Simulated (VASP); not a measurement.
# TaN (P-6m2) in VASP: notebook

TaN is run at these levels: r2SCAN; tasks: single point.

Everything below comes from runs of VASP 6.6.1. Logs are shortened: lines on timing, memory, paths and dates and some standing lists are left out, and cuts for length are marked.

**1. The cell of the first run**

It takes space group P-6m2 (No. 187, hexagonal). Conventional cell: a = 2.936 Å, b = 2.936 Å, c = 2.885 Å, α = 90.00°, β = 90.00°, γ = 120.00°. Within 3.0 Å of Ta (site symmetry -6m2) lie 6 N at 2.23 Å and 8 Ta at 2.88 to 2.94 Å. N (site symmetry -6m2) has 6 Ta at 2.23 Å and 8 N at 2.88 to 2.94 Å within 3.0 Å.

**2. Single point, r2SCAN**

Contents of POSCAR:

```
TaN
1.0
    0.0000000000      0.0000000000      5.7692371055
    5.8723086544      0.0000000000      0.0000000000
   -2.9361543272      5.0855684736      0.0000000000
Ta N
8 8
Direct
    0.2500000000      0.1666666667      0.3333333333
    0.7500000000      0.1666666667      0.3333333333
    0.2500000000      0.1666666667      0.8333333333
    0.7500000000      0.1666666667      0.8333333333
    0.2500000000      0.6666666667      0.3333333333
    0.7500000000      0.6666666667      0.3333333333
    0.2500000000      0.6666666667      0.8333333333
    0.7500000000      0.6666666667      0.8333333333
    0.0000000000      0.5000000000      0.5000000000
    0.5000000000      0.5000000000      0.5000000000
    0.0000000000      0.5000000000      0.0000000000
    0.5000000000      0.5000000000      0.0000000000
    0.0000000000      0.0000000000      0.5000000000
    0.5000000000      0.0000000000      0.5000000000
    0.0000000000      0.0000000000      0.0000000000
    0.5000000000      0.0000000000      0.0000000000
```

Contents of INCAR.step1:

```
SYSTEM = TaN
  ALGO = Normal
  EDIFF = 1E-4
  ENCUT = 520
  GGA = PE
  ISMEAR = 0
  LASPH = .TRUE.
  LCHARG = .FALSE.
  LREAL = Auto
  LWAVE = .TRUE.
  NBANDS = 78
  NELM = 100
  PREC = Accurate
  SIGMA = 0.1
```

Contents of INCAR.step2:

```
SYSTEM = TaN
  ALGO = Normal
  EDIFF = 1E-6
  ENCUT = 520
  ISIF = 2
  ISMEAR = 0
  ISTART = 1
  LASPH = .TRUE.
  LCHARG = .FALSE.
  LMIXTAU = .TRUE.
  LREAL = Auto
  LWAVE = .FALSE.
  METAGGA = R2SCAN
  NBANDS = 78
  NELM = 100
  PREC = Accurate
  SIGMA = 0.1
```

Contents of KPOINTS:

```
k-points
0
G
  6 6 6
  0 0 0
```

Potentials or basis: VASP PAW PBE potentials, release 64 (Ta_pv, N).

Launch:

```
$ cat potpaw_PBE.64/Ta_pv/POTCAR potpaw_PBE.64/N/POTCAR > POTCAR
$ cp INCAR.step1 INCAR
$ mpirun -np 1 vasp_std > vasp.out
$ cp INCAR.step2 INCAR
$ mpirun -np 1 vasp_std > vasp.out
```

OUTCAR:

```text
SYSTEM = TaN
   EDIFF = 1E-6
   ENCUT = 520
   ISIF = 2
   ISMEAR = 0
   ISTART = 1
   LASPH = .TRUE.
   LREAL = Auto
   METAGGA = R2SCAN
   NELM = 100
   PREC = Accurate

 ion  position               nearest neighbor table
   1  0.250  0.167  0.333-   9 2.23  10 2.23  15 2.23  16 2.23  13 2.23  14 2.23   2 2.88   2 2.88
                             5 2.94   5 2.94   3 2.94   3 2.94   7 2.94   7 2.94
   2  0.750  0.167  0.333-   9 2.23  10 2.23  15 2.23  16 2.23  13 2.23  14 2.23   1 2.88   1 2.88
                             6 2.94   6 2.94   4 2.94   4 2.94   8 2.94   8 2.94
   3  0.250  0.167  0.833-  11 2.23  12 2.23  13 2.23  14 2.23  15 2.23  16 2.23   4 2.88   4 2.88
                             7 2.94   7 2.94   1 2.94   5 2.94   5 2.94   1 2.94
   4  0.750  0.167  0.833-  11 2.23  12 2.23  13 2.23  14 2.23  15 2.23  16 2.23   3 2.88   3 2.88
                             8 2.94   8 2.94   2 2.94   6 2.94   6 2.94   2 2.94
   5  0.250  0.667  0.333-  13 2.23  14 2.23  11 2.23  12 2.23   9 2.23  10 2.23   6 2.88   6 2.88
                             1 2.94   1 2.94   7 2.94   3 2.94   3 2.94   7 2.94
   6  0.750  0.667  0.333-  13 2.23  14 2.23  11 2.23  12 2.23   9 2.23  10 2.23   5 2.88   5 2.88
                             2 2.94   2 2.94   8 2.94   4 2.94   4 2.94   8 2.94
   7  0.250  0.667  0.833-  15 2.23  16 2.23   9 2.23  10 2.23  11 2.23  12 2.23   8 2.88   8 2.88
                             3 2.94   3 2.94   5 2.94   5 2.94   1 2.94   1 2.94
   8  0.750  0.667  0.833-  15 2.23  16 2.23   9 2.23  10 2.23  11 2.23  12 2.23   7 2.88   7 2.88
                             4 2.94   4 2.94   6 2.94   6 2.94   2 2.94   2 2.94
   9  0.000  0.500  0.500-   1 2.23   2 2.23   7 2.23   8 2.23   5 2.23   6 2.23
  10  0.500  0.500  0.500-   1 2.23   2 2.23   7 2.23   8 2.23   5 2.23   6 2.23
  11  0.000  0.500  0.000-   3 2.23   4 2.23   5 2.23   6 2.23   7 2.23   8 2.23
  12  0.500  0.500  0.000-   3 2.23   4 2.23   5 2.23   6 2.23   7 2.23   8 2.23
  13  0.000  0.000  0.500-   5 2.23   6 2.23   3 2.23   4 2.23   1 2.23   2 2.23
  14  0.500  0.000  0.500-   5 2.23   6 2.23   3 2.23   4 2.23   1 2.23   2 2.23
[... 7 lines left out ...]
  Lattice vectors:

 A1 = (   5.8723086544,   0.0000000000,   0.0000000000)
 A2 = (  -2.9361543272,   5.0855684736,   0.0000000000)
 A3 = (   0.0000000000,   0.0000000000,   5.7692371055)

Analysis of symmetry for initial positions (statically):
=====================================================================
 Subroutine PRICEL returns following result:

  LATTYP: Found a hexagonal cell.
 ALAT       =     2.9361543272
 C/A-ratio  =     0.9824478659

  Lattice vectors:

 A1 = (   2.9361543272,   0.0000000000,   0.0000000000)
 A2 = (  -1.4680771636,   2.5427842368,   0.0000000000)
 A3 = (   0.0000000000,   0.0000000000,   2.8846185528)

   8 primitive cells build up your supercell.

 Routine SETGRP: Setting up the symmetry group for a
 hexagonal supercell.

 Subroutine GETGRP returns: Found 12 space group operations
 (whereof 12 operations were pure point group operations)
 out of a pool of 24 trial point group operations.

The static configuration has the point symmetry D_3h.

Analysis of symmetry for dynamics (positions and initial velocities):
=====================================================================
 Subroutine PRICEL returns following result:

  LATTYP: Found a hexagonal cell.
 ALAT       =     2.9361543272
 C/A-ratio  =     0.9824478659

  Lattice vectors:

 A1 = (   2.9361543272,   0.0000000000,   0.0000000000)
 A2 = (  -1.4680771636,   2.5427842368,   0.0000000000)
 A3 = (   0.0000000000,   0.0000000000,   2.8846185528)

   8 primitive cells build up your supercell.

 Routine SETGRP: Setting up the symmetry group for a
 hexagonal supercell.

 Subroutine GETGRP returns: Found 12 space group operations
 (whereof 12 operations were pure point group operations)
 out of a pool of 24 trial point group operations.

The dynamic configuration has the point symmetry D_3h.

 Subroutine INISYM returns: Found 12 space group operations
 (whereof 12 operations are pure point group operations),
 and found     8 'primitive' translations

----------------------------------------------------------------------------------------

                                     Primitive cell

  volume of cell :      21.5366

  direct lattice vectors                    reciprocal lattice vectors
     2.936154327  0.000000000  0.000000000     0.340581553  0.196634851  0.000000000
    -1.468077164  2.542784237  0.000000000     0.000000000  0.393269702  0.000000000
     0.000000000  0.000000000  2.884618553     0.000000000  0.000000000  0.346666286

  length of vectors
     2.936154327  2.936154327  2.884618553     0.393269702  0.393269702  0.346666286

  position of ions in fractional coordinates (direct lattice)
     0.333333333  0.666666667  0.500000000
     1.000000000  0.000000000  0.000000000

  ion indices of the primitive-cell ions
   primitive index   ion index
                 1           1
                 2          13

----------------------------------------------------------------------------------------

 KPOINTS: k-points

Automatic generation of k-mesh.
 Grid dimensions read from file:
 generate k-points for:    6    6    6

 Generating k-lattice:

  Cartesian coordinates                     Fractional coordinates (reciprocal lattice)
     0.000000000  0.000000000  0.028888857     0.166666667  0.000000000  0.000000000
     0.028381796  0.016386238  0.000000000     0.000000000  0.166666667  0.000000000
     0.000000000  0.032772475  0.000000000     0.000000000  0.000000000  0.166666667

  Length of vectors
     0.028888857  0.032772475  0.032772475

  Shift w.r.t. Gamma in fractional coordinates (k-lattice)
     0.000000000  0.000000000  0.000000000

 Subroutine IBZKPT returns following result:
 ===========================================

 Found     28 irreducible k-points:

 Following reciprocal coordinates:
            Coordinates               Weight
  0.000000  0.000000  0.000000      1.000000
  0.166667  0.000000  0.000000      2.000000
  0.333333  0.000000  0.000000      2.000000
  0.500000  0.000000  0.000000      1.000000
  0.000000  0.166667  0.000000      6.000000
  0.166667  0.166667  0.000000     12.000000
[... 16 lines left out ...]
  0.333333  0.333333  0.166667     24.000000
  0.500000  0.333333  0.166667     12.000000
 [... further k-points ...]
   k-points           NKPTS =     28   k-points in BZ     NKDIM =     28   number of bands    NBANDS=     78
   number of dos      NEDOS =    301   number of ions     NIONS =     16
   total plane-waves  NPLWV = 110592
   dimension x,y,z NGX =    48 NGY =   48 NGZ =   48
   dimension x,y,z NGXF=    96 NGYF=   96 NGZF=   96
   ions per type =               8   8
   NGX,Y,Z   is equivalent  to a cutoff of  13.83, 13.59, 13.59 a.u.
   NGXF,Y,Z  is equivalent  to a cutoff of  27.66, 27.18, 27.18 a.u.
 SYSTEM =  TaN
   PREC   = accura    normal or accurate (medium, high low for compatibility)
   ISTART =      1    job   : 0-new  1-cont  2-samecut
   ICHARG =      0    charge: 1-file 2-atom 10-const
   ISPIN  =      1    spin polarized calculation?
   LNONCOLLINEAR =      F non collinear calculations
   LSORBIT =      F    spin-orbit coupling
   LASPH  =      T    aspherical Exc in radial PAW
   ENCUT  =  520.0 eV  38.22 Ry    6.18 a.u.  10.73 10.92 10.92*2*pi/ulx,y,z
   NELM   =    100;   NELMIN=  2; NELMDL=  0     # of ELM steps
   EDIFF  = 0.1E-05   stopping-criterion for ELM
   LREAL  =      T    real-space projection
   EDIFFG = 0.1E-04   stopping-criterion for IOM
   NSW    =      0    number of steps for IOM
   IBRION =     -1    ionic relax: 0-MD 1-quasi-New 2-CG
   NFREE  =      0    steps in history (QN), initial steepest desc. (CG)
   ISIF   =      2    stress and relaxation
   ISYM   =      2    0-nonsym 1-usesym 2-fastsym
   POTIM  = 0.5000    time-step for ionic-motion
   TEBEG  =    0.0;   TEEND  =   0.0 temperature during run
   PSTRESS=    0.0 pullay stress
   NELECT =     128.0000    total number of electrons
   NUPDOWN=      -1.0000    fix difference up-down
   EMIN   =  10.00;   EMAX   =-10.00  energy-range for DOS
   EFERMI =   0.00;   METHOD = LEGACY
   ISMEAR =     0;   SIGMA  =   0.10  broadening in eV -4-tet -1-fermi 0-gaus
   EFERMI_NEDOS =   21; number of points for ismear=-14 and -15
   IALGO  =     38    algorithm
   IMIX   =      4    mixing-type and parameters
     AMIX     =   0.40;   BMIX     =  1.00
     AMIX_MAG =   1.60;   BMIX_MAG =  1.00
  volume/ion in A,a.u.               =      10.77        72.67
  Fermi-wavevector in a.u.,A,eV,Ry     =   1.482709  2.801914 29.911398  2.198426
  Thomas-Fermi vector in A             =   2.596461
   LORBIT       =      0    0 simple, 1 ext, 2 COOP (PROOUT), +10 PAW based schemes
   METAGGA = R2SCAN    functional components
   LHFCALC =     F    Hartree Fock is set to
   AEXX    =    0.0000 exact exchange contribution
   IVDW    =     0    specifies the selected vdW correction
   LEPSILON=     F    determine dielectric tensor
   LRPA    =     F    only Hartree local field effects (RPA)
 non-spin polarized calculation
 Gauss-broadening in eV      SIGMA  =   0.10
  energy-cutoff  :      520.00
  volume of cell :      172.29
 maximum number of plane-waves:      4660
 NGX is ok and might be reduce to    48

 number of electron     128.0000006 magnetization

 Free energy of the ion-electron system (eV)
  ---------------------------------------------------
  ext. energy  EPLUGINS =         0.00000000
  ---------------------------------------------------
  free energy    TOTEN  =      -483.17204868 eV

  energy without entropy =     -483.17008947  energy(sigma->0) =     -483.17106908

 E-fermi :   8.2793     XC(G=0): -14.3526

 val. band max:        8.2571102905   @ k =   0.0000   0.3333   0.3333
 cond. band min:       8.3919653394   @ k =   0.0000   0.1667   0.0000
 fundamental gap:      0.1348550490
 Fermi energy:         8.2793318222

 k-point     1 :       0.0000    0.0000    0.0000
  band No.  band energies     occupation
      1     -28.8618      2.00000
      2     -28.7264      2.00000
      3     -28.7264      2.00000
      4     -28.7264      2.00000
      5     -28.5837      2.00000
      6     -28.5837      2.00000
[... 1885 lines left out ...]
     75      11.4322      0.00000
     76      11.4322      0.00000

 [... further k-points ...]

 [bands above 76 left out]

------------------------ aborting loop because EDIFF is reached ----------------------------------------

  FORCE on cell =-STRESS in cart. coord.  units (eV):
  Direction    XX          YY          ZZ          XY          YZ          ZX
  --------------------------------------------------------------------------------------
  -------------------------------------------------------------------------------------
  Total        1.6333745      1.6333745      1.9380383      0.0000000     -0.0000000      0.0000000
  in kB       15.1890143     15.1890143     18.0221321      0.0000000     -0.0000000      0.0000000
  external PRESSURE =      16.1333869 kB  Pullay stress =       0.0000000 kB

 VOLUME and BASIS-vectors are now :
 -----------------------------------------------------------------------------
  energy-cutoff  :      520.00
  volume of cell :      172.29
      direct lattice vectors                 reciprocal lattice vectors
     0.000000000  0.000000000  5.769237106     0.000000000  0.000000000  0.173333143
     5.872308654  0.000000000  0.000000000     0.170290776  0.098317426  0.000000000
    -2.936154327  5.085568474  0.000000000     0.000000000  0.196634851  0.000000000

 POSITION                                       TOTAL-FORCE (eV/Angst)
 -----------------------------------------------------------------------------------
      0.00000      1.69519      1.44231         0.000000     -0.000000     -0.000000
      0.00000      1.69519      4.32693        -0.000000     -0.000000     -0.000000
     -1.46808      4.23797      1.44231        -0.000000     -0.000000      0.000000
     -1.46808      4.23797      4.32693        -0.000000     -0.000000      0.000000
      2.93615      1.69519      1.44231         0.000000     -0.000000     -0.000000
      2.93615      1.69519      4.32693         0.000000     -0.000000     -0.000000
[... 8 lines left out ...]
      0.00000      0.00000      0.00000         0.000000      0.000000     -0.000000
      0.00000      0.00000      2.88462         0.000000      0.000000     -0.000000
 -----------------------------------------------------------------------------------
    total drift:                                0.000004     -0.000002      0.000000

  FREE ENERGIE OF THE ION-ELECTRON SYSTEM (eV)
  ---------------------------------------------------
  free  energy   TOTEN  =      -483.1720486836 eV

  energy  without entropy=     -483.1700894715  energy(sigma->0) =     -483.17106908
```

Run time: 69 min. Hardware: 1 thread of Intel Xeon 8259CL, shared host; peak memory 0.5 GiB.

What came out:

```yaml
Free_energy: -483.1720 eV
Pressure: 1.6 GPa
Band_gap_on_the_k_mesh: zero (bands 64 and 65 overlap by 0.37 eV)
```

Caveat: the PAW data sets were made with another functional, which shifts forces and pressure a little; spin-orbit coupling is left out, which moves the levels of the heavy elements.

**3. Single point, r2SCAN**

Contents of POSCAR:

```
TaN
1.0
    2.9361543272      0.0000000000      0.0000000000
   -1.4680771636      2.5427842368      0.0000000000
    0.0000000000      0.0000000000      5.7692371053
Ta N
2 2
Direct
    0.3333333333      0.6666666667      0.2500000000
    0.3333333333      0.6666666667      0.7500000000
    0.0000000000      0.0000000000      0.0000000000
    0.0000000000      0.0000000000      0.5000000000
```

Contents of INCAR.step1:

```
PREC     = Accurate       # precision mode
ENCUT    = 770            # plane-wave cutoff, eV
ISMEAR   = 0              # smearing method
SIGMA    = 0.15           # smearing width, eV
LREAL    = F              # projectors in reciprocal space
LASPH    = T              # aspherical terms in the spheres
NELM     = 120            # most SCF steps
NBANDS   = 26             # bands
GGA      = PE             # functional
ALGO     = Normal         # electronic algorithm
EDIFF    = 1E-5           # SCF threshold, eV
LWAVE    = T              # write WAVECAR
LCHARG   = F              # write CHGCAR
GGA_COMPAT= F
```

Contents of INCAR.step2:

```
PREC     = Accurate       # precision mode
ENCUT    = 770            # plane-wave cutoff, eV
EDIFF    = 1E-6           # SCF threshold, eV
ISMEAR   = 0              # smearing method
SIGMA    = 0.15           # smearing width, eV
LREAL    = F              # projectors in reciprocal space
LASPH    = T              # aspherical terms in the spheres
NELM     = 120            # most SCF steps
ALGO     = Normal         # electronic algorithm
ISIF     = 2              # what is computed and relaxed
LWAVE    = F              # write WAVECAR
LCHARG   = F              # write CHGCAR
METAGGA  = R2SCAN         # meta-GGA
LMIXTAU  = T            
NBANDS   = 26             # bands
ISTART   = 1            
GGA_COMPAT= F
```

Contents of KPOINTS:

```
Automatic mesh
0
Gamma
  12 12 6
```

Potentials or basis: VASP PAW PBE potentials, release 64 (Ta_sv_GW, N).

Launch:

```
$ cat potpaw_PBE.64/Ta_sv_GW/POTCAR potpaw_PBE.64/N/POTCAR > POTCAR
$ cp INCAR.step1 INCAR
$ mpirun -np 1 vasp_std > vasp.out
$ cp INCAR.step2 INCAR
$ mpirun -np 1 vasp_std > vasp.out
```

Wall time 4.6 min (1 thread of Intel Xeon 6975P-C (Granite Rapids), shared host); peak memory 0.31 GiB.

It converged, with:

| Item | Value |
| --- | --- |
| Free energy | -125.9148 eV |
| Pressure | 0.0 GPa |
| Band gap on the k mesh | zero (bands 18 and 19 overlap by 0.37 eV) |

Stress tensor (GPa, compression positive):
```
-0.09  0.00  0.00
 0.00 -0.09  0.00
 0.00  0.00  0.08
```

Levels at points of the mesh, in eV from the Fermi level:
| k point | band 14 | band 15 | band 16 | band 17 | band 18 | band 19 | band 20 | band 21 | band 22 | band 23 |
| --- | --- | --- | --- | --- | --- | --- | --- | --- | --- | --- |
| (0.00, 0.00, 0.00) | -4.43 | -4.01 | -4.01 | -3.22 | -0.12 | -0.12 | 2.30 | 2.43 | 3.57 | 3.57 |
| (0.50, 0.00, 0.00) | -5.98 | -5.51 | -3.65 | -3.46 | -0.57 | 3.18 | 4.11 | 4.42 | 5.42 | 5.46 |
| (0.00, 0.00, 0.50) | -4.42 | -4.42 | -4.42 | -0.48 | -0.48 | 0.85 | 0.85 | 0.85 | 0.85 | 4.30 |
| (0.50, 0.00, 0.50) | -5.78 | -4.91 | -4.91 | -1.66 | -1.66 | 2.79 | 2.79 | 4.63 | 4.63 | 5.75 |

Caveat: the PAW data sets were made with another functional, which shifts forces and pressure a little; spin-orbit coupling is left out, which moves the levels of the heavy elements.

**4. Single point, r2SCAN**

Contents of POSCAR:

```
TaN
1.0
    2.9361543272      0.0000000000      0.0000000000
   -1.4680771636      2.5427842368      0.0000000000
    0.0000000000      0.0000000000      2.8846185528
Ta N
1 1
Direct
    0.3333333333      0.6666666667      0.5000000000
    0.0000000000      0.0000000000      0.0000000000
```

Contents of INCAR.step1:

```
SYSTEM = TaN
PREC = Accurate
ENCUT = 520
ISMEAR = 0
SIGMA = 0.15
LREAL = .False.
LASPH = .True.
NELM = 80
NBANDS = 15
GGA = PE
ALGO = Normal
EDIFF = 1E-4
LWAVE = .True.
LCHARG = .False.
```

Contents of INCAR.step2:

```
SYSTEM = TaN
PREC = Accurate
ENCUT = 520
EDIFF = 1E-6
ISMEAR = 0
SIGMA = 0.15
LREAL = .False.
LASPH = .True.
NELM = 80
ALGO = Normal
ISIF = 2
LWAVE = .False.
LCHARG = .False.
METAGGA = R2SCAN
LMIXTAU = .True.
NBANDS = 15
ISTART = 1
```

Contents of KPOINTS:

```
regular mesh
0
Gamma
  24 24 20
  0 0 0
```

Potentials or basis: VASP PAW PBE potentials, release 64 (Ta_pv, N).

Launch:

```
$ cat potpaw_PBE.64/Ta_pv/POTCAR potpaw_PBE.64/N/POTCAR > POTCAR
$ cp INCAR.step1 INCAR
$ mpirun -np 1 vasp_std > vasp.out
$ cp INCAR.step2 INCAR
$ mpirun -np 1 vasp_std > vasp.out
```

Run time: 3.6 min. Hardware: 1 thread of Intel Xeon 6975P-C (Granite Rapids), shared host; peak memory 0.33 GiB.

Results (log left out):

```
Free energy            : -60.3957 eV
Pressure               : 1.6 GPa
Band gap on the k mesh : zero (bands 8 and 9 overlap by 0.48 eV)
```

Stress tensor (GPa, compression positive):
```
1.53 0.00 0.00
0.00 1.53 0.00
0.00 0.00 1.75
```

Levels at points of the mesh, in eV from the Fermi level:
```tsv
k point	band 6	band 7	band 8	band 9	band 10	band 11
(0.00, 0.00, 0.00)	-4.81	-4.39	-3.15	2.51	3.76	3.76
(0.50, 0.00, 0.00)	-5.46	-3.61	-3.40	3.22	4.17	5.47
(0.00, 0.00, 0.50)	-3.96	-3.96	-0.08	-0.08	2.38	3.64
(0.50, 0.00, 0.50)	-6.46	-5.93	-0.51	4.48	5.50	6.11
```

Caveat: the PAW data sets were made with another functional, which shifts forces and pressure a little; spin-orbit coupling is left out, which moves the levels of the heavy elements.

(Continued in part 2 of 2.)

The gap in the log of VASP goes by the Fermi energy; the results here count the filled bands.